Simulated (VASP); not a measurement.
# C (Fmmm) in VASP: a series of runs

Runs on C. Level: PBE. Tasks: electric field gradients.

Program: VASP 6.6.1. These are calculated values, not measurements. Logs are shortened: lines on timing, memory, paths and dates and some standing lists are left out, and cuts for length are marked.

### Step 1. The cell of the first run

Symmetry: Fmmm, No. 69, orthorhombic system. The conventional cell has a = 2.456 Å, b = 4.254 Å, c = 6.897 Å, α = 90.00°, β = 90.00°, γ = 90.00°. C (site symmetry m2m) has 3 C at 1.42 Å within 1.9 Å.

### Step 2. Electric field gradients, PBE (zz strain of +3 %)

File INCAR:

```
SYSTEM = C
ALGO = Normal
EDIFF = 1E-8
ENCUT = 520
GGA = PE
ISIF = 2
ISMEAR = -1
LASPH = .True.
LCHARG = .False.
LEFG = .True.
LREAL = .False.
LWAVE = .False.
NBANDS = 11
NELM = 100
PREC = Accurate
SIGMA = 0.05
```

File KPOINTS:

```
k-points
0
Gamma
  18 18 18
  0 0 0
```

File POSCAR:

```
C
1.0
    0.0000000000      2.1270000000      3.4484400000
    1.2280000000      0.0000000000      3.4484400000
    1.2280000000      2.1270000000      0.0000000000
C
2
Direct
    0.1666700000      0.8333300000      0.1666700000
    0.8333300000      0.1666700000      0.8333300000
```

Potentials or basis: VASP PAW PBE potentials, release 64 (C).

Run with:

```
cat potpaw_PBE.64/C/POTCAR > POTCAR
mpirun -np 1 vasp_std > vasp.out
```

OUTCAR:

```text
SYSTEM = C
   EDIFF = 1E-8
   ENCUT = 520
   GGA = PE
   ISIF = 2
   ISMEAR = -1
   LASPH = .True.
   LREAL = .False.
   NELM = 100
   PREC = Accurate

 ion  position               nearest neighbor table
   1  0.167  0.833  0.167-   2 1.42   2 1.42   2 1.42
   2  0.833  0.167  0.833-   1 1.42   1 1.42   1 1.42

  LATTYP: Found a face centered orthorhombic cell.
 ALAT       =     2.4560000000
 B/A-ratio  =     1.7320846906
 C/A-ratio  =     2.8081758958

  Lattice vectors:

 A1 = (   0.0000000000,   2.1270000000,   3.4484400000)
 A2 = (   1.2280000000,   0.0000000000,   3.4484400000)
 A3 = (   1.2280000000,   2.1270000000,   0.0000000000)

Analysis of symmetry for initial positions (statically):
=====================================================================
 Subroutine PRICEL returns:
 Original cell was already a primitive cell.

 Routine SETGRP: Setting up the symmetry group for a
 face centered orthorhombic supercell.

 Subroutine GETGRP returns: Found  8 space group operations
 (whereof  8 operations were pure point group operations)
 out of a pool of  8 trial point group operations.

The static configuration has the point symmetry D_2h.

Analysis of symmetry for dynamics (positions and initial velocities):
=====================================================================
 Subroutine PRICEL returns:
 Original cell was already a primitive cell.

 Routine SETGRP: Setting up the symmetry group for a
 face centered orthorhombic supercell.

 Subroutine GETGRP returns: Found  8 space group operations
 (whereof  8 operations were pure point group operations)
 out of a pool of  8 trial point group operations.

The dynamic configuration has the point symmetry D_2h.

 Subroutine INISYM returns: Found  8 space group operations
 (whereof  8 operations are pure point group operations),
 and found     1 'primitive' translations

----------------------------------------------------------------------------------------

                                     Primitive cell

  volume of cell :      18.0143

  direct lattice vectors                    reciprocal lattice vectors
     0.000000000  2.127000000  3.448440000    -0.407166124  0.235072873  0.144993098
[... 134 lines left out ...]

 val. band max:        4.4784098283   @ k =  -0.2778   0.0556   0.3333
 cond. band min:       4.5443089013   @ k =  -0.2222   0.1111   0.3333
 fundamental gap:      0.0658990730
 Fermi energy:         4.5080992383

 k-point     1 :       0.0000    0.0000    0.0000
  band No.  band energies     occupation
      1     -15.2075      2.00000
      2      -2.2668      2.00000
      3       1.4929      2.00000
      4       1.5110      2.00000
      5       8.5359      0.00000
      6      12.9064      0.00000
      7      12.9621      0.00000
      8      16.0447      0.00000
      9      17.3560      0.00000
     10      27.2677      0.00000
     11      29.2899      0.00000
[... 309 lines left out ...]
 k-point    24 :      -0.2222    0.0556   -0.0000
  band No.  band energies     occupation
      1     -13.3614      2.00000
      2      -3.6191      2.00000
      3      -0.8075      2.00000
      4      -0.3420      2.00000
      5      10.7261      0.00000
      6      11.1367      0.00000
      7      12.6244      0.00000
      8      19.0108      0.00000
      9      20.7585      0.00000
     10      22.8159      0.00000
     11      27.8208      0.00000

 [... further k-points ...]

------------------------ aborting loop because EDIFF is reached ----------------------------------------

  FORCE on cell =-STRESS in cart. coord.  units (eV):
  Direction    XX          YY          ZZ          XY          YZ          ZX
  --------------------------------------------------------------------------------------
  -------------------------------------------------------------------------------------
  Total        0.6504607      0.6087146      0.3021230      0.0000000      0.0000000      0.0000000
  in kB       57.8512996     54.1384429     26.8705035      0.0000000      0.0000000      0.0000000
  external PRESSURE =      46.2867487 kB  Pullay stress =       0.0000000 kB

 VOLUME and BASIS-vectors are now :
 -----------------------------------------------------------------------------
  energy-cutoff  :      520.00
  volume of cell :       18.01
      direct lattice vectors                 reciprocal lattice vectors
     0.000000000  2.127000000  3.448440000    -0.407166124  0.235072873  0.144993098
     1.228000000  0.000000000  3.448440000     0.407166124 -0.235072873  0.144993098
     1.228000000  2.127000000  0.000000000     0.407166124  0.235072873 -0.144993098

 POSITION                                       TOTAL-FORCE (eV/Angst)
 -----------------------------------------------------------------------------------
      1.22800      0.70901      3.44844         0.000000      0.002430      0.000000
      1.22800      3.54499      3.44844         0.000000     -0.002430      0.000000
 -----------------------------------------------------------------------------------
    total drift:                               -0.000000     -0.000000     -0.000000

  FREE ENERGIE OF THE ION-ELECTRON SYSTEM (eV)
  ---------------------------------------------------
  free  energy   TOTEN  =       -18.4265532322 eV

  energy  without entropy=      -18.4263016587  energy(sigma->0) =      -18.42642745

 Electric field gradients (V/A^2)
---------------------------------------------------------------------
 ion       V_xx      V_yy      V_zz      V_xy      V_xz      V_yz
---------------------------------------------------------------------
   1     -15.590   -15.557    31.147    -0.000     0.001     0.000
   2     -15.590   -15.557    31.147    -0.000     0.001     0.000
---------------------------------------------------------------------

 Electric field gradients after diagonalization (V/A^2)
 (convention: |V_zz| > |V_xx| > |V_yy|)
----------------------------------------------------------------------
 ion       V_xx      V_yy      V_zz     asymmetry (V_yy - V_xx)/ V_zz
----------------------------------------------------------------------
   1     -15.590   -15.557    31.147       0.001
   2     -15.590   -15.557    31.147       0.001
----------------------------------------------------------------------

           NMR quadrupolar parameters

 Cq : quadrupolar parameter    Cq=e*Q*V_zz/h
 eta: asymmetry parameters     (V_yy - V_xx)/ V_zz
 Q  : nuclear electric quadrupole moment in mb (millibarn)
----------------------------------------------------------------------
 ion       Cq(MHz)       eta       Q (mb)
----------------------------------------------------------------------
   1       0.075       0.001       1.000
   2       0.075       0.001       1.000
----------------------------------------------------------------------
```

OSZICAR:

```text
N       E                     dE             d eps       ncg     rms          rms(c)
DAV:   1     0.106920033336E+01    0.10692E+01   -0.40916E+03 19300   0.645E+02
DAV:   2    -0.191949766281E+02   -0.20264E+02   -0.19422E+02 25038   0.120E+02
DAV:   3    -0.196602479771E+02   -0.46527E+00   -0.46428E+00 24199   0.148E+01
DAV:   4    -0.196619543964E+02   -0.17064E-02   -0.17063E-02 22021   0.109E+00
DAV:   5    -0.196619615545E+02   -0.71581E-05   -0.71575E-05 24149   0.648E-02    0.641E+00
DAV:   6    -0.187225637734E+02    0.93940E+00   -0.79567E-01 21829   0.516E+00    0.374E+00
DAV:   7    -0.184226839108E+02    0.29988E+00   -0.90991E-01 22523   0.556E+00    0.106E+00
DAV:   8    -0.184267012460E+02   -0.40173E-02   -0.21313E-02 21257   0.921E-01    0.123E-01
DAV:   9    -0.184264688440E+02    0.23240E-03   -0.60369E-04 23179   0.154E-01    0.567E-02
DAV:  10    -0.184265532792E+02   -0.84435E-04   -0.16168E-04 21434   0.871E-02    0.289E-02
DAV:  11    -0.184265529325E+02    0.34677E-06   -0.75378E-06 23356   0.157E-02    0.620E-03
DAV:  12    -0.184265532682E+02   -0.33569E-06   -0.69004E-07 21337   0.603E-03    0.828E-04
DAV:  13    -0.184265532354E+02    0.32723E-07   -0.46692E-08 23645   0.140E-03    0.542E-04
DAV:  14    -0.184265532322E+02    0.32799E-08   -0.31067E-09 16067   0.382E-04
   1 F= -.18426553E+02 E0= -.18426427E+02  d E =-.251573E-03
```

stdout:

```text
POSCAR found type information on POSCAR C
 POSCAR found :  1 types and       2 ions
 scaLAPACK will be used
 LDA part: xc-table for (Slater+PW92), standard interpolation
 POSCAR, INCAR and KPOINTS ok, starting setup
 FFT: planning ... GRIDC
 FFT: planning ... GRID_SOFT
 FFT: planning ... GRID
 WAVECAR not read
 entering main loop
ion   1

ion   2
```

It took 1.9 min on 1 thread of Intel Xeon 6975P-C (Granite Rapids), shared host; peak memory 0.24 GiB.

Results:

- Free energy: -18.4266 eV
- Pressure: 4.6 GPa
- Largest electric field gradient by atom: C +31.1 V/Å²

Forces on the atoms (eV/Å):
```
C    0.000  0.002  0.000
C    0.000 -0.002  0.000
```

Stress tensor (GPa, compression positive):
```
5.79 0.00 0.00
0.00 5.41 0.00
0.00 0.00 2.69
```

Electric field gradients, principal values (V/Å²):
| atom | least | middle | greatest (by size) |
| --- | --- | --- | --- |
| 1 C | -15.557 | -15.590 | 31.147 |
| 2 C | -15.557 | -15.590 | 31.147 |

Caveat: the cell differs from its parent crystal (zz strain of +3 %); the cell stands under pressure; this functional lacks dispersion, which binds layers or chains, so the pressure and a relaxed spacing across them are unreliable; without QUAD_EFG the Cq values of the log hold for a quadrupole moment of 1 mb, not for the nuclei.

### Step 3. Electric field gradients, PBE (zz strain of +3 %)

File INCAR:

```
PREC = Accurate
ENCUT = 520
EDIFF = 1E-8
ISMEAR = -1
SIGMA = 0.05
LREAL = F
LASPH = T
NELM = 100
ALGO = Normal
ISIF = 2
LWAVE = F
LCHARG = F
GGA = PE
LEFG = T
NBANDS = 11
```

File KPOINTS:

```
Automatic mesh
0
Gamma
  18 18 18
```

POSCAR is that of step 2.

Potentials or basis: VASP PAW PBE potentials, release 64 (C).

Run with:

```
cat potpaw_PBE.64/C/POTCAR > POTCAR
mpirun -np 1 vasp_std > vasp.out
```

OUTCAR:

```text
PREC = Accurate
   ENCUT = 520
   EDIFF = 1E-8
   ISMEAR = -1
   LREAL = F
   LASPH = T
   NELM = 100
   ISIF = 2
   GGA = PE

 ion  position               nearest neighbor table
   1  0.167  0.833  0.167-   2 1.42   2 1.42   2 1.42
   2  0.833  0.167  0.833-   1 1.42   1 1.42   1 1.42

  LATTYP: Found a face centered orthorhombic cell.
 ALAT       =     2.4560000000
 B/A-ratio  =     1.7320846906
 C/A-ratio  =     2.8081758958

  Lattice vectors:

 A1 = (   0.0000000000,   2.1270000000,   3.4484400000)
 A2 = (   1.2280000000,   0.0000000000,   3.4484400000)
[... 547 lines left out ...]
  ---------------------------------------------------
  free  energy   TOTEN  =       -18.4265532322 eV

  energy  without entropy=      -18.4263016587  energy(sigma->0) =      -18.42642745

 Electric field gradients (V/A^2)
---------------------------------------------------------------------
 ion       V_xx      V_yy      V_zz      V_xy      V_xz      V_yz
---------------------------------------------------------------------
   1     -15.590   -15.557    31.147    -0.000     0.001     0.000
   2     -15.590   -15.557    31.147    -0.000     0.001     0.000
---------------------------------------------------------------------

 Electric field gradients after diagonalization (V/A^2)
 (convention: |V_zz| > |V_xx| > |V_yy|)
----------------------------------------------------------------------
 ion       V_xx      V_yy      V_zz     asymmetry (V_yy - V_xx)/ V_zz
----------------------------------------------------------------------
   1     -15.590   -15.557    31.147       0.001
   2     -15.590   -15.557    31.147       0.001
----------------------------------------------------------------------

           NMR quadrupolar parameters

 Cq : quadrupolar parameter    Cq=e*Q*V_zz/h
 eta: asymmetry parameters     (V_yy - V_xx)/ V_zz
 Q  : nuclear electric quadrupole moment in mb (millibarn)
----------------------------------------------------------------------
 ion       Cq(MHz)       eta       Q (mb)
----------------------------------------------------------------------
   1       0.075       0.001       1.000
   2       0.075       0.001       1.000
----------------------------------------------------------------------
```

Run time: 95 s. Hardware: 1 thread of Intel Xeon 6975P-C (Granite Rapids), shared host; peak memory 0.24 GiB.

Results:

```yaml
Free_energy: -18.4266 eV
Pressure: 4.6 GPa
Largest_electric_field_gradient_by_atom: C +31.1 V/Å²
```

Forces in eV/Å, atoms in the order of the input:
```
C    0.000  0.002  0.000
C    0.000 -0.002  0.000
```

Stress tensor (GPa, compression positive):
```
5.79 0.00 0.00
0.00 5.41 0.00
0.00 0.00 2.69
```

Electric field gradients, principal values (V/Å²):
```tsv
atom	least	middle	greatest (by size)
1 C	-15.557	-15.590	31.147
2 C	-15.557	-15.590	31.147
```

Caveat: the cell differs from its parent crystal (zz strain of +3 %); the cell stands under pressure; this functional lacks dispersion, which binds layers or chains, so the pressure and a relaxed spacing across them are unreliable; without QUAD_EFG the Cq values of the log hold for a quadrupole moment of 1 mb, not for the nuclei.
